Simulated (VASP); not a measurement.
Here is a VASP 6.6.1 calculation.

POSCAR

```
CaO
1.0
    0.0000000000      2.3975501188      2.3975501188
    2.3975501188      0.0000000000      2.3975501188
    2.3975501188      2.3975501188      0.0000000000
Ca O
1 1
Direct
    0.0000000000      0.0000000000      0.0000000000
    0.5000000000      0.5000000000      0.5000000000
```

File INCAR.step1:

```
PREC = Accurate ; ENCUT = 660
ISMEAR = 0 ; SIGMA = 0.01
LREAL = F ; LASPH = T
NELM = 120 ; NBANDS = 15
ISYM = 0 ; GGA = PE
ALGO = Normal ; EDIFF = 1E-5
LWAVE = T ; LCHARG = F
GGA_COMPAT = F
```

The input INCAR.step2:

```
PREC = Accurate ; ENCUT = 660
EDIFF = 1E-6 ; ISMEAR = 0
SIGMA = 0.01 ; LREAL = F
LASPH = T ; NELM = 120
ALGO = Normal ; ISIF = 2
LWAVE = F ; LCHARG = F
METAGGA = R2SCAN ; LMIXTAU = T
NBANDS = 15 ; ISYM = 0
ISTART = 1 ; GGA_COMPAT = F
```

Contents of KPOINTS:

```
regular mesh
0
Gamma
  6 6 6
```

Potentials or basis: VASP PAW PBE potentials, release 64 (Ca_sv, O).

Launch:

```bash
$ cat potpaw_PBE.64/Ca_sv/POTCAR potpaw_PBE.64/O/POTCAR > POTCAR
$ cp INCAR.step1 INCAR
$ mpirun -np 1 vasp_std > vasp.out
$ cp INCAR.step2 INCAR
$ mpirun -np 1 vasp_std > vasp.out
```

(1) What does it give for the band gap on the k mesh?

(2) Estimate the pressure.

Results:

(1) 4.19 eV (least direct gap 4.56 eV).

(2) 0.9 GPa.

Caveat: the PAW data sets were made with another functional, which shifts forces and pressure a little.

Timing: the r2SCAN single point behind this (2 atoms in its input) needed 6 min of wall time on one MPI rank of Intel Xeon 8481C. The host was shared with other jobs.
